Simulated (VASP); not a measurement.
# GaAs in VASP: a series of runs

GaAs is run at these levels: LDA; tasks: single point.

Program: VASP 6.6.1. These are calculated values, not measurements. Logs are shortened: lines on timing, memory, paths and dates and some standing lists are left out, and cuts for length are marked.

## Step 1: The cell of the first run

The cell holds a slab with vacuum, 2 atoms: a = 3.706 Å, b = 3.706 Å, c = 28.000 Å, α = 90.00°, β = 90.00°, γ = 120.00°.

## Step 2: Single point, LDA

Input file INCAR:

```
ALGO = Normal
DIPOL = 0.5 0.5 0.500
EDIFF = 1E-6
ENCUT = 400
GGA_COMPAT = False
IDIPOL = 3
ISIF = 2
ISMEAR = 0
LASPH = True
LCHARG = False
LDIPOL = True
LREAL = False
LWAVE = False
NBANDS = 16
NELM = 120
NELMDL = -8
PREC = Accurate
SIGMA = 0.02
```

Input file KPOINTS:

```
k-points
0
Gamma
  12 12 1
```

Input file POSCAR:

```
GaAs
1.0
    3.7060000000      0.0000000000      0.0000000000
   -1.8530000000      3.2094901464      0.0000000000
    0.0000000000      0.0000000000     28.0000000000
Ga As
1 1
Direct
    0.3333333333      0.6666666667      0.5178571429
    0.6666666667      0.3333333333      0.4821428571
```

Potentials or basis: VASP PAW LDA potentials, release 64 (Ga_d, As).

Started as:

```
$ cat potpaw_LDA.64/Ga_d/POTCAR potpaw_LDA.64/As/POTCAR > POTCAR
$ mpirun -np 1 vasp_std > vasp.out
```

OUTCAR:

```text
EDIFF = 1E-6
   ENCUT = 400
   ISIF = 2
   ISMEAR = 0
   LASPH = True
   LREAL = False
   NELM = 120
   NELMDL = -8
   PREC = Accurate

 ion  position               nearest neighbor table
   1  0.333  0.667  0.518-   2 2.36   2 2.36   2 2.36
   2  0.667  0.333  0.482-   1 2.36   1 2.36   1 2.36

  LATTYP: Found a hexagonal cell.
 ALAT       =     3.7060000000
 C/A-ratio  =     7.5553157043

  Lattice vectors:

 A1 = (   3.7060000000,   0.0000000000,   0.0000000000)
 A2 = (  -1.8530000000,   3.2094901464,   0.0000000000)
 A3 = (   0.0000000000,   0.0000000000,  28.0000000000)

Analysis of symmetry for initial positions (statically):
=====================================================================
 Subroutine PRICEL returns:
 Original cell was already a primitive cell.

 Routine SETGRP: Setting up the symmetry group for a
 hexagonal supercell.

 Subroutine GETGRP returns: Found  6 space group operations
 (whereof  6 operations were pure point group operations)
 out of a pool of 24 trial point group operations.

The static configuration has the point symmetry C_3v.

Analysis of symmetry for dynamics (positions and initial velocities):
=====================================================================
 Subroutine PRICEL returns:
 Original cell was already a primitive cell.

 Routine SETGRP: Setting up the symmetry group for a
 hexagonal supercell.

 Subroutine GETGRP returns: Found  6 space group operations
 (whereof  6 operations were pure point group operations)
 out of a pool of 24 trial point group operations.

The dynamic configuration has the point symmetry C_3v.

 Subroutine INISYM returns: Found  6 space group operations
 (whereof  6 operations are pure point group operations),
 and found     1 'primitive' translations

----------------------------------------------------------------------------------------

                                     Primitive cell

  volume of cell :     333.0424

  direct lattice vectors                    reciprocal lattice vectors
     3.706000000  0.000000000  0.000000000     0.269832704  0.155787984  0.000000000
    -1.853000000  3.209490146  0.000000000     0.000000000  0.311575968  0.000000000
     0.000000000  0.000000000 28.000000000     0.000000000  0.000000000  0.035714286

  length of vectors
     3.706000000  3.706000000 28.000000000     0.311575968  0.311575968  0.035714286

  position of ions in fractional coordinates (direct lattice)
[... 78 lines left out ...]
   NFREE  =      0    steps in history (QN), initial steepest desc. (CG)
   ISIF   =      2    stress and relaxation
   ISYM   =      2    0-nonsym 1-usesym 2-fastsym
   POTIM  = 0.5000    time-step for ionic-motion
   TEBEG  =    0.0;   TEEND  =   0.0 temperature during run
   PSTRESS=    0.0 pullay stress
   NELECT =      18.0000    total number of electrons
   NUPDOWN=      -1.0000    fix difference up-down
   EMIN   =  10.00;   EMAX   =-10.00  energy-range for DOS
   EFERMI =   0.00;   METHOD = LEGACY
   ISMEAR =     0;   SIGMA  =   0.02  broadening in eV -4-tet -1-fermi 0-gaus
   EFERMI_NEDOS =   21; number of points for ismear=-14 and -15
   IALGO  =     38    algorithm
   IMIX   =      4    mixing-type and parameters
     AMIX     =   0.40;   BMIX     =  1.00
     AMIX_MAG =   1.60;   BMIX_MAG =  1.00
  volume/ion in A,a.u.               =     166.52      1123.74
  Fermi-wavevector in a.u.,A,eV,Ry     =   0.618965  1.169674  5.212626  0.383117
  Thomas-Fermi vector in A             =   1.677594
   LORBIT       =      0    0 simple, 1 ext, 2 COOP (PROOUT), +10 PAW based schemes
   GGA     = CA    functional components
   LHFCALC =     F    Hartree Fock is set to
   AEXX    =    0.0000 exact exchange contribution
   IVDW    =     0    specifies the selected vdW correction
   LEPSILON=     F    determine dielectric tensor
   LRPA    =     F    only Hartree local field effects (RPA)
 non-spin polarized calculation
 Gauss-broadening in eV      SIGMA  =   0.02
  energy-cutoff  :      400.00
  volume of cell :      333.04
 maximum number of plane-waves:      6132
   NGX = 13   NGY = 13   NGZ = 91

 dipolmoment           0.000000      0.000000      0.000006 electrons x Angstroem

 number of electron      18.0000014 magnetization

 dipolmoment           0.000000      0.000000     -0.079012 electrons x Angstroem

 Free energy of the ion-electron system (eV)
  ---------------------------------------------------
  ext. energy  EPLUGINS =         0.00000000
  ---------------------------------------------------
  free energy    TOTEN  =        -8.10352216 eV

  energy without entropy =       -8.10326173  energy(sigma->0) =       -8.10339195

 E-fermi :  -2.8066     XC(G=0):  -1.7992

 val. band max:       -2.8142699750   @ k =   0.5000   0.0000   0.0000
 cond. band min:      -2.7358559201   @ k =   0.3333   0.3333   0.0000
 fundamental gap:      0.0784140549
 Fermi energy:        -2.8065541309

 k-point     1 :       0.0000    0.0000    0.0000
  band No.  band energies     occupation
      1     -18.1042      2.00000
      2     -18.0415      2.00000
      3     -18.0415      2.00000
      4     -17.9403      2.00000
      5     -17.9403      2.00000
      6     -15.3751      2.00000
[... 338 lines left out ...]
      3     -18.0323      2.00000
      4     -17.9425      2.00000
      5     -17.9080      2.00000
      6     -12.9552      2.00000
[... 8 lines left out ...]
     15       5.1571      0.00000
     16       5.3096      0.00000

------------------------ aborting loop because EDIFF is reached ----------------------------------------

 vacuum level on the upper side and lower side of the slab       (xc-potential included)        -0.595         0.582

  FORCE on cell =-STRESS in cart. coord.  units (eV):
  Direction    XX          YY          ZZ          XY          YZ          ZX
  --------------------------------------------------------------------------------------
  -------------------------------------------------------------------------------------
  Total        2.3705345      2.3705345     -1.3409381      0.0000000     -0.0000000      0.0000000
  in kB       11.4040041     11.4040041     -6.4508926      0.0000000     -0.0000000      0.0000000
  external PRESSURE =       5.4523718 kB  Pullay stress =       0.0000000 kB

 VOLUME and BASIS-vectors are now :
 -----------------------------------------------------------------------------
  energy-cutoff  :      400.00
  volume of cell :      333.04
      direct lattice vectors                 reciprocal lattice vectors
     3.706000000  0.000000000  0.000000000     0.269832704  0.155787984  0.000000000
    -1.853000000  3.209490146  0.000000000     0.000000000  0.311575968  0.000000000
     0.000000000  0.000000000 28.000000000     0.000000000  0.000000000  0.035714286

 POSITION                                       TOTAL-FORCE (eV/Angst)
 -----------------------------------------------------------------------------------
     -0.00000      2.13966     14.50000         0.000000      0.000000     -1.283746
      1.85300      1.06983     13.50000        -0.000000      0.000000      1.283746
 -----------------------------------------------------------------------------------
    total drift:                               -0.000000      0.000000      0.000893

  FREE ENERGIE OF THE ION-ELECTRON SYSTEM (eV)
  ---------------------------------------------------
  free  energy   TOTEN  =        -8.1035221626 eV

  energy  without entropy=       -8.1032617325  energy(sigma->0) =       -8.10339195

 vacuum level on the upper side and lower side of the slab         0.476         1.680
```

It took 1.8 min on 1 thread of AMD EPYC (Zen 3), shared host; peak memory 0.26 GiB.

What came out:

- Free energy: -8.1035 eV
- Largest force: 1.284 eV/Å
- Band gap on the k mesh: zero (bands 9 and 10 overlap by 0.16 eV)

Forces in eV/Å, atoms in the order of the input:
```
Ga   0.000  0.000 -1.284
As   0.000  0.000  1.284
```

[end of part 1 of 2]

The gap in the log of VASP goes by the Fermi energy; the results here count the filled bands.